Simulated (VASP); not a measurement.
# SmZn3I2 (P-3m1) in VASP: a series of runs

SmZn3I2 is run at these levels: PBE; tasks: single point, relaxation of cell and atoms.

Everything below comes from runs of VASP 6.6.1. Logs are shortened: lines on timing, memory, paths and dates and some standing lists are left out, and cuts for length are marked.

### 1 The cell of the first run

It takes space group P-3m1 (No. 164, trigonal). Conventional cell: a = 4.341 Å, b = 4.341 Å, c = 11.341 Å, α = 90.00°, β = 90.00°, γ = 120.00°. Within 4.4 Å of Sm (site symmetry -3m) lie 6 I at 3.16 Å and 6 Sm at 4.34 Å. Zn (site symmetry -3m) has 6 Zn at 2.51 Å within 3.3 Å. Zn (site symmetry 3m) has 6 Zn at 2.51 Å within 3.3 Å. I (site symmetry 3m) has 3 Sm at 3.16 Å and 7 Zn at 3.74 to 4.52 Å and 9 I at 4.34 to 4.58 Å within 4.6 Å.

The cell was generated, and may not be a known phase.

### 2 Single point, PBE

The input, INCAR:

```
SYSTEM = SmZn3I2
ALGO = All
EDIFF = 1E-6
ENCUT = 690
GGA = PE
GGA_COMPAT = .FALSE.
ISEARCH = 1
ISIF = 2
ISMEAR = 0
KPAR = 4
LASPH = .TRUE.
LCHARG = .TRUE.
LMAXMIX = 6
LREAL = .FALSE.
LVHAR = .TRUE.
LWAVE = .FALSE.
NBANDS = 42
NELM = 300
PREC = Accurate
SIGMA = 0.2
```

The input, KPOINTS:

```
k-points
0
G
  4 4 2
  0 0 0
```

The input, POSCAR:

```
SmZn3I2
1.0
    4.3406197748      0.0000000000      0.0000000000
   -2.1703098874      3.7590869931      0.0000000000
    0.0000000000      0.0000000000     11.3413362737
Sm Zn I
1 3 2
Direct
    0.0000000000      0.0000000000      0.0000000000
    0.0000000000      0.0000000000      0.5000000000
    0.6666666667      0.3333333333      0.5008646955
    0.3333333333      0.6666666667      0.4991353045
    0.6666666667      0.3333333333      0.8307296153
    0.3333333333      0.6666666667      0.1692703847
```

Potentials or basis: VASP PAW PBE potentials, release 64 (Sm, Zn, I).

Run with:

```bash
$ cat potpaw_PBE.64/Sm/POTCAR potpaw_PBE.64/Zn/POTCAR potpaw_PBE.64/I/POTCAR > POTCAR
$ mpirun -np 4 vasp_std > vasp.out
```

OUTCAR:

```text
SYSTEM = SmZn3I2
   EDIFF = 1E-6
   ENCUT = 690
   GGA = PE
   ISIF = 2
   ISMEAR = 0
   LASPH = .TRUE.
   LREAL = .FALSE.
   NELM = 300
   PREC = Accurate

 ion  position               nearest neighbor table
   1  0.000  0.000  0.000-   5 3.16   6 3.16   6 3.16   5 3.16   5 3.16   6 3.16
   2  0.000  0.000  0.500-   3 2.51   4 2.51   4 2.51   3 2.51   3 2.51   4 2.51
   3  0.667  0.333  0.501-   2 2.51   2 2.51   2 2.51   4 2.51   4 2.51   4 2.51
   4  0.333  0.667  0.499-   2 2.51   2 2.51   2 2.51   3 2.51   3 2.51   3 2.51
   5  0.667  0.333  0.831-   1 3.16   1 3.16   1 3.16
   6  0.333  0.667  0.169-   1 3.16   1 3.16   1 3.16

  LATTYP: Found a hexagonal cell.
 ALAT       =     4.3406197748
 C/A-ratio  =     2.6128379960

  Lattice vectors:

 A1 = (   4.3406197748,   0.0000000000,   0.0000000000)
 A2 = (  -2.1703098874,   3.7590869931,   0.0000000000)
 A3 = (   0.0000000000,   0.0000000000,  11.3413362737)

Analysis of symmetry for initial positions (statically):
=====================================================================
 Subroutine PRICEL returns:
 Original cell was already a primitive cell.

 Routine SETGRP: Setting up the symmetry group for a
 hexagonal supercell.

 Subroutine GETGRP returns: Found 12 space group operations
 (whereof 12 operations were pure point group operations)
 out of a pool of 24 trial point group operations.

The static configuration has the point symmetry D_3d.

Analysis of symmetry for dynamics (positions and initial velocities):
=====================================================================
 Subroutine PRICEL returns:
 Original cell was already a primitive cell.

 Routine SETGRP: Setting up the symmetry group for a
 hexagonal supercell.

 Subroutine GETGRP returns: Found 12 space group operations
 (whereof 12 operations were pure point group operations)
 out of a pool of 24 trial point group operations.

The dynamic configuration has the point symmetry D_3d.

 Subroutine INISYM returns: Found 12 space group operations
 (whereof 12 operations are pure point group operations),
 and found     1 'primitive' translations

----------------------------------------------------------------------------------------

                                     Primitive cell

  volume of cell :     185.0539

  direct lattice vectors                    reciprocal lattice vectors
     4.340619775  0.000000000  0.000000000     0.230381847  0.133011021  0.000000000
    -2.170309887  3.759086993  0.000000000     0.000000000  0.266022043  0.000000000
     0.000000000  0.000000000 11.341336274     0.000000000  0.000000000  0.088173031

  length of vectors
     4.340619775  4.340619775 11.341336274     0.266022043  0.266022043  0.088173031

  position of ions in fractional coordinates (direct lattice)
     0.000000000  0.000000000  0.000000000
     0.000000000  0.000000000  0.500000000
     0.666666667  0.333333333  0.500864695
     0.333333333  0.666666667  0.499135305
     0.666666667  0.333333333  0.830729615
     0.333333333  0.666666667  0.169270385

  ion indices of the primitive-cell ions
   primitive index   ion index
                 1           1
                 2           2
                 3           3
                 4           4
                 5           5
                 6           6

----------------------------------------------------------------------------------------

 KPOINTS: k-points

Automatic generation of k-mesh.
 Grid dimensions read from file:
 generate k-points for:    4    4    2

 Generating k-lattice:

  Cartesian coordinates                     Fractional coordinates (reciprocal lattice)
     0.057595462  0.033252755  0.000000000     0.250000000 -0.000000000  0.000000000
     0.000000000  0.066505511  0.000000000     0.000000000  0.250000000  0.000000000
     0.000000000  0.000000000  0.044086516     0.000000000  0.000000000  0.500000000

  Length of vectors
     0.066505511  0.066505511  0.044086516

  Shift w.r.t. Gamma in fractional coordinates (k-lattice)
     0.000000000  0.000000000  0.000000000

 Subroutine IBZKPT returns following result:
 ===========================================

 Found      8 irreducible k-points:

 Following reciprocal coordinates:
            Coordinates               Weight
  0.000000  0.000000  0.000000      1.000000
  0.250000  0.000000  0.000000      6.000000
  0.500000  0.000000  0.000000      3.000000
  0.250000  0.250000  0.000000      6.000000
  0.000000  0.000000  0.500000      1.000000
  0.250000  0.000000  0.500000      6.000000
  0.500000  0.000000  0.500000      3.000000
  0.250000  0.250000  0.500000      6.000000
   k-points           NKPTS =      8   k-points in BZ     NKDIM =      8   number of bands    NBANDS=     42
   number of dos      NEDOS =    301   number of ions     NIONS =      6
   total plane-waves  NPLWV = 156800
   dimension x,y,z NGX =    40 NGY =   40 NGZ =   98
   dimension x,y,z NGXF=    80 NGYF=   80 NGZF=  196
   ions per type =               1   3   2
   NGX,Y,Z   is equivalent  to a cutoff of  15.32, 15.32, 14.37 a.u.
   NGXF,Y,Z  is equivalent  to a cutoff of  30.64, 30.64, 28.73 a.u.
 SYSTEM =  SmZn3I2
   PREC   = accura    normal or accurate (medium, high low for compatibility)
   ISTART =      0    job   : 0-new  1-cont  2-samecut
   ICHARG =      2    charge: 1-file 2-atom 10-const
   ISPIN  =      1    spin polarized calculation?
   LNONCOLLINEAR =      F non collinear calculations
   LSORBIT =      F    spin-orbit coupling
   LASPH  =      T    aspherical Exc in radial PAW
   ENCUT  =  690.0 eV  50.71 Ry    7.12 a.u.   9.30  9.30 24.29*2*pi/ulx,y,z
   NELM   =    300;   NELMIN=  2; NELMDL= -5     # of ELM steps
   EDIFF  = 0.1E-05   stopping-criterion for ELM
   LREAL  =      F    real-space projection
   EDIFFG = 0.1E-04   stopping-criterion for IOM
   NSW    =      0    number of steps for IOM
   IBRION =     -1    ionic relax: 0-MD 1-quasi-New 2-CG
   NFREE  =      0    steps in history (QN), initial steepest desc. (CG)
   ISIF   =      2    stress and relaxation
   ISYM   =      2    0-nonsym 1-usesym 2-fastsym
   POTIM  = 0.5000    time-step for ionic-motion
   TEBEG  =    0.0;   TEEND  =   0.0 temperature during run
   PSTRESS=    0.0 pullay stress
   NELECT =      66.0000    total number of electrons
   NUPDOWN=      -1.0000    fix difference up-down
   EMIN   =  10.00;   EMAX   =-10.00  energy-range for DOS
   EFERMI =   0.00;   METHOD = LEGACY
   ISMEAR =     0;   SIGMA  =   0.20  broadening in eV -4-tet -1-fermi 0-gaus
   EFERMI_NEDOS =   21; number of points for ismear=-14 and -15
   IALGO  =     58    algorithm
   IMIX   =      4    mixing-type and parameters
     AMIX     =   0.40;   BMIX     =  1.00
     AMIX_MAG =   1.60;   BMIX_MAG =  1.00
  volume/ion in A,a.u.               =      30.84       208.13
  Fermi-wavevector in a.u.,A,eV,Ry     =   1.160976  2.193927 18.338830  1.347866
  Thomas-Fermi vector in A             =   2.297553
   LORBIT       =      0    0 simple, 1 ext, 2 COOP (PROOUT), +10 PAW based schemes
   GGA     = PE    functional components
   LHFCALC =     F    Hartree Fock is set to
   AEXX    =    0.0000 exact exchange contribution
   IVDW    =     0    specifies the selected vdW correction
   LEPSILON=     F    determine dielectric tensor
   LRPA    =     F    only Hartree local field effects (RPA)
 non-spin polarized calculation
 Gauss-broadening in eV      SIGMA  =   0.20
  energy-cutoff  :      690.00
  volume of cell :      185.05
 maximum number of plane-waves:      7645
 NGX is ok and might be reduce to    40

 number of electron      66.0000005 magnetization

 Free energy of the ion-electron system (eV)
  ---------------------------------------------------
  ext. energy  EPLUGINS =         0.00000000
  ---------------------------------------------------
  free energy    TOTEN  =       -14.38422340 eV

  energy without entropy =      -13.72302083  energy(sigma->0) =      -14.05362212

 E-fermi :   3.2299     XC(G=0):  -8.7255

 val. band max:        3.2135303294   @ k =   0.0000   0.0000   0.0000
 cond. band min:       3.2496497380   @ k =   0.2500   0.0000   0.5000
 fundamental gap:      0.0361194086
 Fermi energy:         3.2299100063

 k-point     1 :       0.0000    0.0000    0.0000
  band No.  band energies     occupation
      1     -36.7967      2.00000
      2     -16.7669      2.00000
      3     -16.5975      2.00000
      4     -16.5975      2.00000
      5     -11.0126      2.00000
      6     -10.6003      2.00000
[... 34 lines left out ...]
     41       6.9419      0.00000
     42       6.3318      0.00000

 k-point     2 :       0.2500    0.0000    0.0000
  band No.  band energies     occupation
      1     -36.7927      2.00000
      2     -16.7309      2.00000
      3     -16.7078      2.00000
      4     -16.6192      2.00000
      5     -10.7728      2.00000
      6     -10.6060      2.00000
[... 34 lines left out ...]
     41       5.3209      0.00000
     42       6.0294      0.00000

 k-point     3 :       0.5000    0.0000    0.0000
  band No.  band energies     occupation
      1     -36.7887      2.00000
      2     -16.8328      2.00000
      3     -16.6724      2.00000
      4     -16.6407      2.00000
      5     -10.6870      2.00000
      6     -10.4498      2.00000
[... 34 lines left out ...]
     41       4.9412      0.00000
     42       6.7443      0.00000

 k-point     4 :       0.2500    0.2500    0.0000
  band No.  band energies     occupation
      1     -36.7887      2.00000
      2     -16.7840      2.00000
      3     -16.6957      2.00000
      4     -16.6691      2.00000
      5     -10.5930      2.00000
      6     -10.5438      2.00000
[... 34 lines left out ...]
     41       6.1075      0.00000
     42       6.5936      0.00000

 k-point     5 :       0.0000    0.0000    0.5000
  band No.  band energies     occupation
      1     -36.7967      2.00000
      2     -16.7669      2.00000
      3     -16.5975      2.00000
      4     -16.5975      2.00000
      5     -11.0113      2.00000
      6     -10.6021      2.00000
[... 34 lines left out ...]
     41       7.9266      0.00000
     42       6.1429      0.00000

 k-point     6 :       0.2500    0.0000    0.5000
  band No.  band energies     occupation
      1     -36.7927      2.00000
      2     -16.7309      2.00000
      3     -16.7078      2.00000
      4     -16.6192      2.00000
      5     -10.7719      2.00000
      6     -10.6070      2.00000
[... 34 lines left out ...]
     41       5.3974      0.00000
     42       5.7983      0.00000

 k-point     7 :       0.5000    0.0000    0.5000
  band No.  band energies     occupation
      1     -36.7887      2.00000
      2     -16.8328      2.00000
      3     -16.6724      2.00000
      4     -16.6407      2.00000
      5     -10.6872      2.00000
      6     -10.4495      2.00000
[... 34 lines left out ...]
     41       4.9968      0.00000
     42       7.1962      0.00000

 k-point     8 :       0.2500    0.2500    0.5000
  band No.  band energies     occupation
      1     -36.7887      2.00000
      2     -16.7840      2.00000
      3     -16.6957      2.00000
      4     -16.6691      2.00000
      5     -10.5934      2.00000
      6     -10.5434      2.00000
[... 34 lines left out ...]
     41       8.1110      0.00000
     42       7.6880      0.00000

------------------------ aborting loop because EDIFF is reached ----------------------------------------

  FORCE on cell =-STRESS in cart. coord.  units (eV):
  Direction    XX          YY          ZZ          XY          YZ          ZX
  --------------------------------------------------------------------------------------
  -------------------------------------------------------------------------------------
  Total        1.8113953      1.8113953      1.1427061      0.0000000      0.0000000      0.0000000
  in kB       15.6828675     15.6828675      9.8934280      0.0000000      0.0000000      0.0000000
  external PRESSURE =      13.7530543 kB  Pullay stress =       0.0000000 kB

 VOLUME and BASIS-vectors are now :
 -----------------------------------------------------------------------------
  energy-cutoff  :      690.00
  volume of cell :      185.05
      direct lattice vectors                 reciprocal lattice vectors
     4.340619775  0.000000000  0.000000000     0.230381847  0.133011021  0.000000000
    -2.170309887  3.759086993  0.000000000     0.000000000  0.266022043  0.000000000
     0.000000000  0.000000000 11.341336274     0.000000000  0.000000000  0.088173031

 POSITION                                       TOTAL-FORCE (eV/Angst)
 -----------------------------------------------------------------------------------
      0.00000      0.00000      0.00000         0.000000      0.000000      0.000000
      0.00000      0.00000      5.67067         0.000000      0.000000      0.000000
      2.17031      1.25303      5.68047         0.000000      0.000000      0.016990
     -0.00000      2.50606      5.66086        -0.000000     -0.000000     -0.016990
      2.17031      1.25303      9.42158         0.000000      0.000000      0.029959
     -0.00000      2.50606      1.91975        -0.000000     -0.000000     -0.029959
 -----------------------------------------------------------------------------------
    total drift:                                0.000000     -0.000000      0.000000

  FREE ENERGIE OF THE ION-ELECTRON SYSTEM (eV)
  ---------------------------------------------------
  free  energy   TOTEN  =       -14.3842234017 eV

  energy  without entropy=      -13.7230493868  energy(sigma->0) =      -14.05363639
```

It took 3.8 min on 4 MPI ranks of Intel Xeon Platinum 8559C (Emerald Rapids), shared host; peak memory 0.53 GiB.

Results:

```
Free energy            : -14.3842 eV
Pressure               : 1.4 GPa
Largest force          : 0.030 eV/Å
Band gap on the k mesh : zero (bands 33 and 34 overlap by 0.02 eV)
```

Forces on the atoms (eV/Å):
```
Sm   0.000  0.000  0.000
Zn   0.000  0.000  0.000
Zn   0.000  0.000  0.017
Zn   0.000  0.000 -0.017
I    0.000  0.000  0.030
I    0.000  0.000 -0.030
```

Levels at points of the mesh, in eV from the Fermi level:
```tsv
k point	band 28	band 29	band 30	band 31	band 32	band 33	band 34	band 35	band 36	band 37
(0.00, 0.00, 0.00)	-3.01	-0.84	-0.02	0.04	0.06	0.06	0.17	0.17	0.31	1.20
(0.50, 0.00, 0.00)	-3.67	-3.47	-1.00	-0.11	-0.09	0.02	0.06	0.08	0.11	0.13
(0.00, 0.00, 0.50)	-3.01	-1.31	-0.02	0.04	0.06	0.06	0.17	0.17	0.24	1.29
(0.50, 0.00, 0.50)	-3.86	-3.46	-1.00	-0.11	-0.09	0.06	0.07	0.11	0.11	0.13
```

Caveat: the k points lie up to 0.42 Å⁻¹ apart; spin-orbit coupling is left out, which moves the levels of the heavy elements; the run has no spin polarisation; semilocal functionals describe open f shells poorly, which spoils levels, moments and volumes. Spin polarisation is off, so any magnetic state and its effect on volume and gap are missing.

### 3 Relaxation of cell and atoms, PBE

The input, INCAR:

```
SYSTEM = SmZn3I2
  PREC = Accurate
  ENCUT = 500
  EDIFF = 1E-7
  ISMEAR = 0
  SIGMA = 0.1
  LREAL = .False.
  LASPH = .True.
  NELM = 200
  ALGO = Normal
  ISIF = 3
  LWAVE = .False.
  LCHARG = .False.
  GGA = PE
  IBRION = 2
  NSW = 100
  EDIFFG = -0.01
  GGA_COMPAT = .False.
  NELMIN = 4
  LMAXMIX = 6
```

The input, KPOINTS:

```
Automatic mesh
0
Gamma
  12 12 4
  0 0 0
```

POSCAR is that of step 2.

Potentials or basis: VASP PAW PBE potentials, release 64 (Sm_3, Zn, I), 4f in core.

Run with:

```bash
$ cat potpaw_PBE.64/Sm_3/POTCAR potpaw_PBE.64/Zn/POTCAR potpaw_PBE.64/I/POTCAR > POTCAR
$ mpirun -np 1 vasp_std > vasp.out
```

Wall time 28 min (1 thread of Intel Xeon 6975P-C (Granite Rapids), shared host); peak memory 0.61 GiB.

Results (log left out):

| Item | Value |
| --- | --- |
| Free energy | -14.0025 eV |
| Relaxed volume | 31.68 Å³/atom |
| Relaxed cell | a = 4.363 Å, b = 4.363 Å, c = 11.530 Å, α = 90.00°, β = 90.00°, γ = 120.00° |
| Space group after relaxing (to 0.1 Å) | P-3m1 (No. 164) |
| Energy gained by relaxing | 1.5 meV/atom |
| Ionic steps | 13 |
| Pressure after relaxing | 0.0 GPa |
| Largest force after relaxing | 0.010 eV/Å |
| Band gap on the k mesh | zero (an odd number of electrons rules out a gap without spin polarisation) |

Forces in eV/Å, atoms in the order of the input:
```
Sm   0.000  0.000  0.000
Zn   0.000  0.000  0.000
Zn   0.000  0.000 -0.010
Zn   0.000  0.000  0.010
I    0.000  0.000  0.002
I    0.000  0.000 -0.002
```

Step by step:
| step | energy change (eV) | largest force (eV/Å) | pressure (GPa) | volume (Å³) |
| --- | --- | --- | --- | --- |
| 1 | 0.0000 | 0.1128 | 0.73 | 185.05 |
| 2 | -0.0072 | 0.0263 | -0.14 | 188.87 |
| 3 | -0.0076 | 0.0173 | 0.01 | 188.15 |
| 4 | -0.0078 | 0.0161 | 0.01 | 188.26 |
| 5 | -0.0081 | 0.0204 | 0.01 | 188.45 |
| 6 | -0.0080 | 0.0442 | 0.01 | 188.84 |
| 7 | -0.0081 | 0.0296 | 0.01 | 188.60 |
| 8 | -0.0083 | 0.0273 | 0.00 | 188.80 |
| 9 | -0.0086 | 0.0218 | -0.02 | 189.40 |
| 10 | -0.0088 | 0.0138 | -0.06 | 190.61 |
| 11 | -0.0088 | 0.0141 | -0.05 | 190.22 |
| 12 | -0.0088 | 0.0106 | 0.06 | 189.98 |
| 13 | -0.0089 | 0.0096 | 0.01 | 190.09 |

Final structure:
```xyz
6
Lattice="4.3632 0.0000 0.0000 -2.1816 3.7787 0.0000 0.0000 0.0000 11.5298" Properties=species:S:1:pos:R:3 pbc="T T T"
Sm    0.0000    0.0000    0.0000
Zn    0.0000    0.0000    5.7649
Zn    2.1816    1.2596    5.7919
Zn    0.0000    2.5191    5.7379
I     2.1816    1.2596    9.5936
I     0.0000    2.5191    1.9362
```

Levels at points of the mesh, in eV from the Fermi level:
```
           k point  band 28  band 29  band 30  band 31  band 32  band 33  band 34  band 35
(0.00, 0.00, 0.00)    -3.13    -0.71     0.40     0.57     0.57     1.63     2.04     2.04
(0.50, 0.00, 0.00)    -3.86    -3.65    -0.71    -0.60     1.43     1.55     1.75     2.17
(0.00, 0.00, 0.50)    -3.13    -1.25     0.52     0.57     0.57     2.06     2.06     2.25
(0.50, 0.00, 0.50)    -4.05    -3.65    -0.72    -0.55     1.52     1.72     1.77     2.17
```

Caveat: spin-orbit coupling is left out, which moves the levels of the heavy elements; the 4f electrons are frozen in the core, so they carry no moment and show no levels; the run has no spin polarisation.

The gap in the log of VASP goes by the Fermi energy; the results here count the filled bands.